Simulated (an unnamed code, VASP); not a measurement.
**H3C3Cl: VASP beside the unnamed code**

```xyz
7
Lattice="14.5438 0.0000 0.0000 0.0000 15.0438 0.0000 0.0000 0.0000 15.5438" Properties=species:S:1:pos:R:3 pbc="T T T"
C     8.3917    6.3086    8.2671
C     7.5934    7.1531    7.9327
C     6.6264    8.1491    7.5380
Cl    7.4127    9.7048    7.0294
H     9.1000    5.5628    8.5619
H     5.9518    8.4028    8.3642
H     6.0306    7.8128    6.6813
```

Alike in both runs: task single point; functional RPBE; k mesh 1 × 1 × 1; occupations gaussian, width 0.005 eV; no spin polarisation.

|  | VASP | unnamed code |
| --- | --- | --- |
| version | VASP 6.6.1 | unnamed code |
| potentials or method | VASP PAW PBE potentials, release 64 (C, Cl, H) | scalar-relativistic, plane waves, PAW |
| plane-wave cutoff (eV) | 520 | 420 |
| valence electrons in the cell | 22 | 22 |

|  | VASP | unnamed code | unnamed code less VASP |
| --- | --- | --- | --- |
| rms of the force components (eV/Å) | 0.123 | 0.104 | -0.0184 |

VASP's potentials were made for PBE, not for RPBE. Atom by atom the forces differ by 0.048 eV/Å (rms over components).

Cost of the runs:

|  | VASP | unnamed code |
| --- | --- | --- |
| wall time | not given | 4.1 s |
| run on | 1 core | 2 threads |
| processor | Intel Xeon Platinum 8375C (Ice Lake) | AMD EPYC 7R13 (Zen 3) |
| GPUs | none | 1 NVIDIA H100 GPU |
| launch command | `mpirun -np 1 vasp_gam > vasp.out` | not recorded |

Each time is that of a single run on a shared host, so it is rough. A run may also have computed things that aren't shown. The unnamed code was a development build.
